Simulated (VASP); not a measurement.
Wanted: the native input for a VASP 6.6.1 run.

| Property | Result |
| --- | --- |
| Task | relaxation of cell and atoms |
| Functional | PBE |
| Potentials or basis | VASP PAW PBE potentials, release 64 (Al, Ga_d, N) |
| Cutoff | 600 eV |
| k mesh | 10 × 10 × 10 |
| Occupations | fermi-dirac, width 0.02 eV |
| Spin | no spin polarisation |
| Dipole correction | no |
| Further INCAR settings | ALGO = Normal; EDIFF = 1e-07; IBRION = 2; EDIFFG = -0.005; NSW = 80; ISIF = 3 |

The structure of AlGaN2 lies in POSCAR:

```
AlGaN2
1.0
    1.3658976631      0.7886013835      4.4610030873
   -1.3658976631      0.7886013835      4.4610030873
    0.0000000000     -1.5772027670      4.4610030873
Al Ga N
1 1 2
Direct
    1.0000000000      0.0000000000      0.0000000000
    0.5000000000      0.5000000000      0.5000000000
    0.2500000000      0.2500000000      0.2500000000
    0.7500000000      0.7500000000      0.7500000000
```

The input as run:

INCAR

```
PREC = Accurate ; ENCUT = 600
EDIFF = 1E-7 ; ISMEAR = -1
SIGMA = 0.02 ; LREAL = F
LASPH = T ; NELM = 100
ALGO = Normal ; ISIF = 3
LWAVE = F ; LCHARG = F
GGA = PE ; IBRION = 2
NSW = 80 ; EDIFFG = -0.005
```

KPOINTS

```
Automatic mesh
0
Gamma
  10 10 10
```

Potentials or basis: VASP PAW PBE potentials, release 64 (Al, Ga_d, N).

Launch:

```console
$ cat potpaw_PBE.64/Al/POTCAR potpaw_PBE.64/Ga_d/POTCAR potpaw_PBE.64/N/POTCAR > POTCAR
$ mpirun -np 1 vasp_std > vasp.out
```

Results of the run:

| Quantity | Value |
| --- | --- |
| Relaxed volume | 9.09 Å³/atom |
| Relaxed cell | a = 5.113 Å, b = 5.113 Å, c = 5.113 Å, α = 33.54°, β = 33.54°, γ = 33.54° |
| Space group after relaxing (to 0.1 Å) | R-3m (No. 166) |
| Energy gained by relaxing | 450.9 meV/atom |
| Ionic steps | 8 |
| Pressure after relaxing | 0.0 GPa |
| Band gap on the k mesh | 2.14 eV (least direct gap 2.62 eV) |

Caveat: the volume moved by over 15 % at a fixed basis, so the end points are rough.

Wall time 22 min on 1 thread of Intel Xeon 8259CL, on a shared host, peak memory 0.3 GiB.
